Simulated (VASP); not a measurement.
Here is a VASP 6.6.1 calculation.

Contents of INCAR:

```
SYSTEM = TiC
PREC = Accurate ; ENCUT = 600
EDIFF = 1E-6 ; ISMEAR = 1
SIGMA = 0.1 ; LREAL = .FALSE.
LASPH = .TRUE. ; NELM = 120
ALGO = Normal ; ISIF = 2
LWAVE = .FALSE. ; LCHARG = .FALSE.
GGA = PE ; NBANDS = 15
GGA_COMPAT = .FALSE.
```

The input KPOINTS:

```
regular mesh
0
G
  15 15 15
  0 0 0
```

The input POSCAR:

```
TiC
1.0
    0.0000000000      2.1661716125      2.1661716125
    2.1661716125      0.0000000000      2.1661716125
    2.1661716125      2.1661716125      0.0000000000
Ti C
1 1
Direct
    0.0000000000      0.0000000000      0.0000000000
    0.5000000000      0.5000000000      0.5000000000
```

Potentials or basis: VASP PAW PBE potentials, release 64 (Ti_sv, C).

Command:

```console
$ cat potpaw_PBE.64/Ti_sv/POTCAR potpaw_PBE.64/C/POTCAR > POTCAR
$ mpirun -np 1 vasp_std > vasp.out
```

**Question.** Predict the band gap on the k mesh.

**Answer.** Zero (bands 8 and 9 overlap by 1.10 eV).

**Question.** Estimate the pressure.

**Answer.** 0.2 GPa.

Run time: the PBE single point behind this (2 atoms in its input) needed 34 s of wall time on one MPI rank of Intel Xeon 8481C. The host was shared with other jobs.
